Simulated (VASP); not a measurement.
Runs of VASP 6.6.1 on CaSe. The structure is that of space group F-43m (No. 216), or close to it. The cells are those of the table. 

```csv
task,level,cell,k mesh,cutoff (eV),smearing,gap on the mesh (eV),pressure (GPa),relaxed volume (Å³/atom)
single point,PBE,"a = 4.667 Å, angles 60.0°, 2 atoms",5 × 5 × 5,520,fermi-dirac 0.05 eV,3.15,-0.1,-
relaxation of cell and atoms,BLYP+D4,"relaxed from a = 4.667 Å, angles 60.0°, 2 atoms",7 × 7 × 7,600,gaussian 0.05 eV,3.37,0.0,(c)
single point,PBE,"a = 4.657 Å, angles 60.0°, 2 atoms",5 × 5 × 5,520,fermi-dirac 0.05 eV,3.17,0.1,-
relaxation of cell and atoms,PBE,"relaxed from a = 4.667 Å, angles 60.0°, 2 atoms",5 × 5 × 5,600,fermi-dirac 0.05 eV,(b),0.0,(a)
single point,PBE,"a = 4.667 Å, angles 60.0°, 2 atoms",7 × 7 × 7,520,fermi-dirac 0.05 eV,3.14,-0.1,-
```

Alike in all rows: potentials or basis VASP PAW PBE potentials, release 64 (Se, Ca_sv); no spin polarisation.

Problem. Fill in the values left out.

Solution. (a) 35.87; (b) 3.16; (c) 34.71.

Caveats: the PAW data sets were made with another functional, which shifts forces and pressure a little (some runs).

A k mesh can miss the band edges, and the runs leave out spin-orbit coupling on Se.

Wall time of the runs with 2 atoms in the input: PBE single point (3 runs), 9.2 s to 2.2 min each; PBE cell relaxation, 15 s; BLYP+D4 cell relaxation, 2 min. They ran on one MPI rank of various AMD EPYC and Intel Xeon processors. Launch command: `mpirun -np 1 vasp_std > vasp.out`. This isn't a like-for-like benchmark. The hosts were shared with other jobs.
